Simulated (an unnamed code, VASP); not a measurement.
# Two plane-wave programs on Li6Sn

```xyz
7
Lattice="-3.0065 3.0065 3.0065 3.0065 -3.0065 3.0065 3.0065 3.0065 -3.0065" Properties=species:S:1:pos:R:3 pbc="T T T"
Li    1.5032    0.0000    3.0065
Li    1.5032    3.0065    0.0000
Li    3.0065    1.5032    0.0000
Li    0.0000    1.5032    3.0065
Li    0.0000    3.0065    1.5032
Li    3.0065    0.0000    1.5032
Sn    0.0000    0.0000    0.0000
```

Alike in both runs: task relaxation of cell and atoms; functional PBE; k mesh 4 × 4 × 4; occupations gaussian, width 0.1 eV; no spin polarisation.

|  | VASP | unnamed code |
| --- | --- | --- |
| version | VASP 6.6.1 | unnamed code |
| potentials or method | VASP PAW PBE potentials, release 64 (Li_sv, Sn_d), cutoff 600 eV | scalar-relativistic, plane waves, PAW |
| valence electrons in the cell | 32 | 32 |

```tsv
	VASP	unnamed code	unnamed code less VASP
gap on the k mesh at the Fermi level, each at its own relaxed structure (eV)	none	none	-
relaxed volume (Å³/atom)	22.18	22.51	+0.331
relaxed cell length with the largest relative difference (Å)	5.864	5.893	+0.0290
```

A gap of «none» marks a metal or a gap that the smearing closes.

The k mesh is coarse, so the values compare programs but aren't converged. Noted on VASP's run: the cutoff is short for stress, so the pressure is rough; the volume moved by over 15 %.

Cost of the runs:

|  | VASP | unnamed code |
| --- | --- | --- |
| wall time | not given | 5.8 s |
| run on | 1 core | 1 thread |
| processor | Intel Xeon Platinum 8488C (Sapphire Rapids) | AMD EPYC 7R13 (Zen 3) |
| launch command | `mpirun -np 1 vasp_std > vasp.out` | `dft run input.yaml --threads 1 --pin off --max-ram 2560MiB --backend cpu --events-out ev --progress --plain --runs-dir out` |

Each run was timed once on a shared host, so it is rough. The unnamed code's time covers its whole relaxation, of 5 steps. The unnamed code was a development build. These times show the scale of the cost.
